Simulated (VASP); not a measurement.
Here is a VASP 6.6.1 calculation.

The input INCAR:

```
ALGO = Normal
EDIFF = 1E-6
EFERMI = MIDGAP
ENCUT = 520
GGA = PE
GGA_COMPAT = False
ISIF = 0
ISMEAR = 0
LASPH = True
LCHARG = False
LREAL = Auto
LWAVE = False
NELM = 120
NELMDL = -8
PREC = Accurate
ROPT = -0.00025 -0.00025
SIGMA = 0.03
```

The input KPOINTS:

```
k-points
0
Gamma
  1 1 1
```

POSCAR

```
PbO
1.0
    9.0000000000      0.0000000000      0.0000000000
    0.0000000000      9.0000000000      0.0000000000
    0.0000000000      0.0000000000     11.0000000000
O Pb
1 1
Direct
    0.5014444400      0.5023333300      0.4157357700
    0.5014444400      0.5023333300      0.5977187800
```

Potentials or basis: VASP PAW PBE potentials, release 64 (O, Pb_d).

Run with:

```bash
$ cat potpaw_PBE.64/O/POTCAR potpaw_PBE.64/Pb_d/POTCAR > POTCAR
$ mpirun -np 1 vasp_gam > vasp.out
```

Q: Predict the gap between the frontier levels.

A: 2.94 eV.

Q: Predict the largest force.

A: 1.481 eV/Å.

Forces in eV/Å, atoms in the order of the input:
```
O    0.000  0.000  1.481
Pb   0.000  0.000 -1.481
```

Caveat: the cell differs from its parent crystal (last atom moved by 0.08 Å along z); spin-orbit coupling is left out, which moves the levels of the heavy elements.

Timing: the PBE single point behind this (2 atoms in its input) took 86 s of wall time on one MPI rank of Intel Xeon Platinum 8259CL (Skylake/Cascade Lake). The host was shared, so the time is rough.
